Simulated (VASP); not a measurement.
# Co (P6_3/mmc) in VASP: a series of runs, part 2 of 2

VASP 6.6.1. The steps go on from the part before.

**4. Single point, PBE**

This run uses another cell than the first one, of 10.37 Å³/atom.

Contents of INCAR:

```
ALGO     = Normal         # electronic algorithm
EDIFF    = 1E-6           # SCF threshold, eV
ENCUT    = 690            # plane-wave cutoff, eV
GGA      = PE             # functional
GGA_COMPAT= False        
ISIF     = 2              # what is computed and relaxed
ISMEAR   = -1             # smearing method
LASPH    = True           # aspherical terms in the spheres
LCHARG   = False          # write CHGCAR
LREAL    = False          # projectors in reciprocal space
LWAVE    = False          # write WAVECAR
NBANDS   = 24             # bands
NELM     = 120            # most SCF steps
PREC     = Accurate       # precision mode
SIGMA    = 0.1            # smearing width, eV
```

Contents of KPOINTS:

```
k-points
0
Gamma
  5 5 3
```

Contents of POSCAR:

```
Co
1.0
    2.4583936733      0.0000000000      0.0000000000
   -1.2291968366      2.1290313736      0.0000000000
    0.0000000000      0.0000000000      3.9606917934
Co
2
Direct
    0.3333333333      0.6666666667      0.2500000000
    0.6666666667      0.3333333333      0.7500000000
```

Potentials or basis: VASP PAW PBE potentials, release 64 (Co_sv).

On the command line:

```bash
> cat potpaw_PBE.64/Co_sv/POTCAR > POTCAR
> mpirun -np 1 vasp_std > vasp.out
```

OUTCAR:

```text
EDIFF = 1E-6
   ENCUT = 690
   GGA = PE
   ISIF = 2
   ISMEAR = -1
   LASPH = True
   LREAL = False
   NELM = 120
   PREC = Accurate

 ion  position               nearest neighbor table
   1  0.333  0.667  0.250-   2 2.44   2 2.44   2 2.44   2 2.44   2 2.44   2 2.44
   2  0.667  0.333  0.750-   1 2.44   1 2.44   1 2.44   1 2.44   1 2.44   1 2.44

  LATTYP: Found a hexagonal cell.
 ALAT       =     2.4583936733
 C/A-ratio  =     1.6110893208

  Lattice vectors:

 A1 = (   2.4583936733,   0.0000000000,   0.0000000000)
 A2 = (  -1.2291968366,   2.1290313736,   0.0000000000)
 A3 = (   0.0000000000,   0.0000000000,   3.9606917934)

Analysis of symmetry for initial positions (statically):
=====================================================================
 Subroutine PRICEL returns:
 Original cell was already a primitive cell.

 Routine SETGRP: Setting up the symmetry group for a
 hexagonal supercell.

 Subroutine GETGRP returns: Found 24 space group operations
 (whereof 12 operations were pure point group operations)
 out of a pool of 24 trial point group operations.
[... 145 lines left out ...]
  ---------------------------------------------------
  free energy    TOTEN  =       -13.79223145 eV

  energy without entropy =      -13.58734232  energy(sigma->0) =      -13.68978689

 E-fermi :  12.6538     XC(G=0): -14.2161

 val. band max:       12.6478751478   @ k =   0.4000  -0.0000   0.0000
 cond. band min:      12.6740438108   @ k =   0.2000   0.0000   0.3333
 fundamental gap:      0.0261686630
 Fermi energy:        12.6538350958

 k-point     1 :       0.0000    0.0000    0.0000
  band No.  band energies     occupation
      1     -82.5564      2.00000
      2     -82.4843      2.00000
      3     -45.9741      2.00000
      4     -45.6707      2.00000
      5     -45.6707      2.00000
      6     -45.6122      2.00000
[... 259 lines left out ...]
     23      24.2174      0.00000
     24      27.1183      0.00000

------------------------ aborting loop because EDIFF is reached ----------------------------------------

  FORCE on cell =-STRESS in cart. coord.  units (eV):
  Direction    XX          YY          ZZ          XY          YZ          ZX
  --------------------------------------------------------------------------------------
  -------------------------------------------------------------------------------------
  Total        0.0370204      0.0370204     -0.2268297      0.0000000     -0.0000000      0.0000000
  in kB        2.8611917      2.8611917    -17.5309739      0.0000000     -0.0000000      0.0000000
  external PRESSURE =      -3.9361969 kB  Pullay stress =       0.0000000 kB

 VOLUME and BASIS-vectors are now :
 -----------------------------------------------------------------------------
  energy-cutoff  :      690.00
  volume of cell :       20.73
      direct lattice vectors                 reciprocal lattice vectors
     2.458393673  0.000000000  0.000000000     0.406769677  0.234848582  0.000000000
    -1.229196837  2.129031374  0.000000000     0.000000000  0.469697165  0.000000000
     0.000000000  0.000000000  3.960691793     0.000000000  0.000000000  0.252481145

 POSITION                                       TOTAL-FORCE (eV/Angst)
 -----------------------------------------------------------------------------------
     -0.00000      1.41935      0.99017         0.000000      0.000000      0.000000
      1.22920      0.70968      2.97052        -0.000000     -0.000000      0.000000
 -----------------------------------------------------------------------------------
    total drift:                               -0.000000      0.000000     -0.000000

  FREE ENERGIE OF THE ION-ELECTRON SYSTEM (eV)
  ---------------------------------------------------
  free  energy   TOTEN  =       -13.7922314550 eV

  energy  without entropy=      -13.5873423196  energy(sigma->0) =      -13.68978689
```

It took 6 s on 1 thread of AMD EPYC 9R45 (Zen 5), shared host; peak memory 0.11 GiB.

What came out:

* Free energy: -13.7922 eV
* Pressure: -0.4 GPa
* Band gap on the k mesh: zero (bands 17 and 18 overlap by 1.16 eV)

Levels at points of the mesh, in eV from the Fermi level:
```
           k point  band 13  band 14  band 15  band 16  band 17  band 18  band 19  band 20  band 21  band 22
(0.00, 0.00, 0.00)    -1.90    -1.56    -1.56    -1.14    -1.14    -0.07     0.11     0.11     7.28    22.12
```

Caveat: the k points lie up to 0.59 Å⁻¹ apart, too coarse for converged energies and pressures of a metal; the run has no spin polarisation. Spin polarisation is off, so any magnetic state and its effect on volume and gap are missing.

**5. The runs side by side**

```tsv
potentials or basis	spin	cell	k mesh	cutoff (eV)	smearing	gap on the mesh (eV)	pressure (GPa)
VASP PAW PBE potentials, release 64 (Co)	collinear, ferromagnetic start	a = 2.558, b = 2.558, c = 4.132 Å, angles 90.0, 90.0, 120.0°, 2 atoms	24 × 24 × 13	520	fermi-dirac 0.05 eV	none	-13.9
VASP PAW PBE potentials, release 64 (Co_sv)	off	a = 2.458, b = 2.458, c = 3.961 Å, angles 90.0, 90.0, 120.0°, 2 atoms	4 × 4 × 2	690	fermi-dirac 0.1 eV	none	-3.7
VASP PAW PBE potentials, release 64 (Co_sv)	off	a = 2.458, b = 2.458, c = 3.961 Å, angles 90.0, 90.0, 120.0°, 2 atoms	5 × 5 × 3	690	fermi-dirac 0.1 eV	none	-0.4
```

Alike in all rows: task single point; level PBE.

Caveats: some runs use coarse meshes; the cell stands under tension (at least some runs).

Absolute energies hang on the potentials; compare differences alone.

The gap in the log of VASP goes by the Fermi energy; the results here count the filled bands.